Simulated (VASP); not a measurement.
ZnS, 4 atoms in the cell. The typed cell holds 4 atoms: a = 3.807 Å, b = 3.807 Å, c = 6.246 Å, α = 90.00°, β = 90.00°, γ = 120.00°.  This cell differs from its parent crystal: atom 1 (Zn) moved by (-0.225, +0.225) A along x and z.

- Program: VASP 6.6.1
- Task: single point
- Functional: r2SCAN
- Potentials or basis: VASP PAW PBE potentials, release 64 (Zn, S)
- Cutoff: 520 eV
- k mesh: 6 × 6 × 4
- Occupations: gaussian, width 0.05 eV
- Spin: no spin polarisation
- Dipole correction: no
- Further INCAR settings: ALGO = Normal; EDIFF = 1e-06; NBANDS = 26

Potentials or basis: VASP PAW PBE potentials, release 64 (Zn, S).

Run with:

```bash
$ cat potpaw_PBE.64/Zn/POTCAR potpaw_PBE.64/S/POTCAR > POTCAR
$ cp INCAR.step1 INCAR
$ mpirun -np 1 vasp_std > vasp.out
$ cp INCAR.step2 INCAR
$ mpirun -np 1 vasp_std > vasp.out
```

Hardware: 1 thread of Oxide Virtual Turin-like Processor, on a shared host.

Q: Estimate the wall time of this run.

A: Wall time 6.8 min on 1 thread of Oxide Virtual Turin-like Processor, with other jobs on the host, peak memory 0.25 GiB. Counts: k points 76.
